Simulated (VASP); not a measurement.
Set up this calculation in VASP 6.6.1, as the native input.

- Task: single point
- Functional: r2SCAN
- Potentials or basis: VASP PAW PBE potentials, release 64 (Ni, O, In_d)
- Cutoff: 660 eV
- k mesh: 5 × 5 × 3
- Occupations: gaussian, width 0.2081 eV
- Spin: no spin polarisation
- Dipole correction: no
- Further INCAR settings: ALGO = Normal; EDIFF = 1e-06; NBANDS = 38

The system is InNiO.

```
Ni O In
1.0
     3.46357    0.00000    0.00000
     0.00000    3.45400    0.00000
     0.00000    0.00000    7.33856
Ni O In
2 2 2
Direct
  0.00000 0.50000 0.07000
  0.50000 0.00000 0.93000
  0.00000 0.00000 0.94000
  0.50000 0.50000 0.06000
  0.00000 0.00000 0.30000
  0.50000 0.50000 0.70000
```

These files were run (other wordings do the same):

POSCAR

```
InNiO
1.0
    3.4635704400      0.0000000000      0.0000000000
    0.0000000000      3.4540031600      0.0000000000
    0.0000000000      0.0000000000      7.3385594600
Ni O In
2 2 2
Direct
    0.0000000000      0.5000000000      0.0700000000
    0.5000000000      0.0000000000      0.9300000000
    0.0000000000      0.0000000000      0.9400000000
    0.5000000000      0.5000000000      0.0600000000
    0.0000000000      0.0000000000      0.3000000000
    0.5000000000      0.5000000000      0.7000000000
```

INCAR.step1

```
SYSTEM = InNiO
ALGO     = Normal         ! electronic algorithm
EDIFF    = 1E-5           ! SCF threshold, eV
ENCUT    = 660            ! plane-wave cutoff, eV
GGA      = PE             ! functional
GGA_COMPAT= .False.      
ISMEAR   = 0              ! smearing method
LASPH    = .True.         ! aspherical terms in the spheres
LCHARG   = .False.        ! write CHGCAR
LREAL    = .False.        ! projectors in reciprocal space
LWAVE    = .True.         ! write WAVECAR
NBANDS   = 38             ! bands
NELM     = 120            ! most SCF steps
PREC     = Accurate       ! precision mode
SIGMA    = 0.2081         ! smearing width, eV
```

INCAR.step2

```
SYSTEM = InNiO
ALGO     = Normal         ! electronic algorithm
EDIFF    = 1E-6           ! SCF threshold, eV
ENCUT    = 660            ! plane-wave cutoff, eV
GGA_COMPAT= .False.      
ISIF     = 2              ! what is computed and relaxed
ISMEAR   = 0              ! smearing method
ISTART   = 1            
LASPH    = .True.         ! aspherical terms in the spheres
LCHARG   = .True.         ! write CHGCAR
LELF     = .True.         ! ELF
LMIXTAU  = .True.       
LREAL    = .False.        ! projectors in reciprocal space
LVHAR    = .True.       
LWAVE    = .False.        ! write WAVECAR
METAGGA  = R2SCAN         ! meta-GGA
NBANDS   = 38             ! bands
NELM     = 120            ! most SCF steps
PREC     = Accurate       ! precision mode
SIGMA    = 0.2081         ! smearing width, eV
```

KPOINTS

```
k-points
0
Gamma
  5 5 3
  0 0 0
```

Potentials or basis: VASP PAW PBE potentials, release 64 (Ni, O, In_d).

Command:

```sh
$ cat potpaw_PBE.64/Ni/POTCAR potpaw_PBE.64/O/POTCAR potpaw_PBE.64/In_d/POTCAR > POTCAR
$ cp INCAR.step1 INCAR
$ mpirun -np 1 vasp_std > vasp.out
$ cp INCAR.step2 INCAR
$ mpirun -np 1 vasp_std > vasp.out
```

Results of the run:

| Property | Result |
| --- | --- |
| Pressure | 27.8 GPa |
| Largest force | 3.075 eV/Å |
| Band gap on the k mesh | zero (bands 29 and 30 overlap by 0.81 eV) |

Caveat: the k points lie up to 0.36 Å⁻¹ apart, too coarse for converged energies and pressures of a metal; the PAW data sets were made with another functional, which shifts forces and pressure a little; spin-orbit coupling is left out, which moves the levels of the heavy elements; the run has no spin polarisation.

Run time: 7.9 min on 1 thread of Intel(R) Xeon(R) Processor (Emerald Rapids), on a shared host, peak memory 0.29 GiB.
